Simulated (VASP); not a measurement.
Set up this calculation in VASP 6.6.1, as the native input.

```yaml
Task: single point
Functional: PBE
Dispersion: D3(BJ)
Potentials_or_basis: VASP PAW PBE potentials, release 64 (Ca_sv, O)
Cutoff: 520 eV
k_mesh: 2 × 2 × 1
Occupations: gaussian, width 0.05 eV
Spin: no spin polarisation
Dipole_correction: yes
Further_INCAR_settings: LREAL = Auto; ALGO = Normal; EDIFF = 1e-06; NBANDS = 114
```

The structure of CaO lies in POSCAR:

```
CaO
1.0
    6.7646985745      0.0000000000      0.0000000000
    0.0000000000      6.7646985745      0.0000000000
    0.0000000000      0.0000000000     20.7833642347
Ca O
12 12
Direct
    0.2500000000      0.2500000000      0.3849232448
    0.2500000000      0.7500000000      0.3849232448
    0.7500000000      0.2500000000      0.3849232448
    0.7500000000      0.7500000000      0.3849232448
    0.5000000000      0.5000000000      0.4988471026
    0.5000000000      0.0000000000      0.4988471026
    0.0000000000      0.5000000000      0.4988471026
    0.0000000000      0.0000000000      0.4988471026
    0.7500000000      0.7500000000      0.6129027124
    0.7500000000      0.2500000000      0.6129027124
    0.2500000000      0.7500000000      0.6129027124
    0.2500000000      0.2500000000      0.6129027124
    0.5000000000      0.5000000000      0.3849232448
    0.5000000000      0.0000000000      0.3849232448
    0.0000000000      0.5000000000      0.3849232448
    0.0000000000      0.0000000000      0.3849232448
    0.7500000000      0.7500000000      0.4988925272
    0.7500000000      0.2500000000      0.4988925272
    0.2500000000      0.7500000000      0.4988925272
    0.2500000000      0.2500000000      0.4988925272
    0.0000000000      0.0000000000      0.6123219245
    0.0000000000      0.5000000000      0.6123219245
    0.5000000000      0.0000000000      0.6123219245
    0.5000000000      0.5000000000      0.6123219245
```

One way to write it, as run:

INCAR

```
PREC     = Accurate       # precision mode
ENCUT    = 520            # plane-wave cutoff, eV
EDIFF    = 1E-6           # SCF threshold, eV
ISMEAR   = 0              # smearing method
SIGMA    = 0.05           # smearing width, eV
LREAL    = Auto         
LASPH    = True           # aspherical terms in the spheres
NELM     = 100            # most SCF steps
ALGO     = Normal         # electronic algorithm
ISIF     = 2              # what is computed and relaxed
LWAVE    = False          # write WAVECAR
LCHARG   = True           # write CHGCAR
LDIPOL   = True         
IDIPOL   = 3            
DIPOL    = 0.5 0.5 0.499
GGA      = PE             # functional
IVDW     = 12             # dispersion correction
LELF     = True           # ELF
LVHAR    = True         
LVACPOTAV= True         
NBANDS   = 114            # bands
```

KPOINTS

```
Automatic mesh
0
Gamma
  2 2 1
```

Potentials or basis: VASP PAW PBE potentials, release 64 (Ca_sv, O).

Run with:

```console
$ cat potpaw_PBE.64/Ca_sv/POTCAR potpaw_PBE.64/O/POTCAR > POTCAR
$ mpirun -np 1 vasp_std > vasp.out
```

It gave:

```
Largest force              : 0.124 eV/Å
Band gap on the k mesh     : 2.84 eV
Dispersion energy per atom : -0.189 eV
```

Caveat: the k points lie up to 0.46 Å⁻¹ apart.

Wall time 13 min on 1 thread of Intel(R) Xeon(R) Platinum 8259CL CPU @ 2.50GHz (Skylake/Cascade Lake) (shared host), peak memory 0.86 GiB.
